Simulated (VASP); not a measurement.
Wanted: the native input for a VASP 6.6.1 run.

```
Task                   : single point
Functional             : PBE
Potentials or basis    : VASP PAW PBE potentials, release 64 (Li_sv, Ga_d, Os_sv_GW, C, N)
Cutoff                 : 880 eV
k mesh                 : 4 × 4 × 4
Occupations            : gaussian, width 0.1 eV
Spin                   : collinear spin
Starting moments       : [0.0, 0.0, 0.0, 1.0, 0.0, 0.0, 0.0, 0.0, 0.0, 0.0, 0.0, 0.0, 0.0, 0.0, 0.0, 0.0] μB
Dipole correction      : no
Further INCAR settings : LREAL = Auto; ALGO = Normal; EDIFF = 1e-06; NBANDS = 62
```

The structure of Li2GaOsC6N6 lies in POSCAR:

```
Li2GaOsC6N6
1.0
    0.0000000000      5.2268812201      5.2268812201
    5.2268812201      0.0000000000      5.2268812201
    5.2268812201      5.2268812201      0.0000000000
Li Ga Os C N
2 1 1 6 6
Direct
    0.2500000000      0.2500000000      0.2500000000
    0.7500000000      0.7500000000      0.7500000000
    0.5000000000      0.5000000000      0.5000000000
    0.0000000000      0.0000000000      0.0000000000
    0.8068926712      0.1931073288      0.1931073288
    0.1931073288      0.8068926712      0.1931073288
    0.1931073288      0.1931073288      0.8068926712
    0.1931073288      0.8068926712      0.8068926712
    0.8068926712      0.1931073288      0.8068926712
    0.8068926712      0.8068926712      0.1931073288
    0.6945337277      0.3054662723      0.3054662723
    0.3054662723      0.6945337277      0.3054662723
    0.3054662723      0.3054662723      0.6945337277
    0.3054662723      0.6945337277      0.6945337277
    0.6945337277      0.3054662723      0.6945337277
    0.6945337277      0.6945337277      0.3054662723
```

These files were run (other wordings do the same):

INCAR

```
PREC = Accurate
ENCUT = 880
EDIFF = 1E-6
ISMEAR = 0
SIGMA = 0.1
LREAL = Auto
LASPH = T
NELM = 200
ALGO = Normal
ISIF = 2
LWAVE = F
LCHARG = F
ISPIN = 2
MAGMOM = 0 0 0 1 0 0 0 0 0 0 0 0 0 0 0 0
LORBIT = 11
LMAXMIX = 4
GGA = PE
NBANDS = 62
GGA_COMPAT = F
```

KPOINTS

```
Automatic mesh
0
Gamma
  4 4 4
```

Potentials or basis: VASP PAW PBE potentials, release 64 (Li_sv, Ga_d, Os_sv_GW, C, N).

Command:

```sh
$ cat potpaw_PBE.64/Li_sv/POTCAR potpaw_PBE.64/Ga_d/POTCAR potpaw_PBE.64/Os_sv_GW/POTCAR potpaw_PBE.64/C/POTCAR potpaw_PBE.64/N/POTCAR > POTCAR
$ mpirun -np 1 vasp_std > vasp.out
```

Results of the run:

| Quantity | Value |
| --- | --- |
| Pressure | 0.4 GPa |
| Largest force | 0.352 eV/Å |
| Net moment | 0.00 μB per cell |
| Valence electrons inside the program's atomic spheres | Li 2.01; Ga 11.56; Os 15.11; C 2.58; N 3.88 |

Wall time 12 min on 1 thread of Intel(R) Xeon(R) 6975P-C (Granite Rapids), on a shared host, peak memory 1.3 GiB.
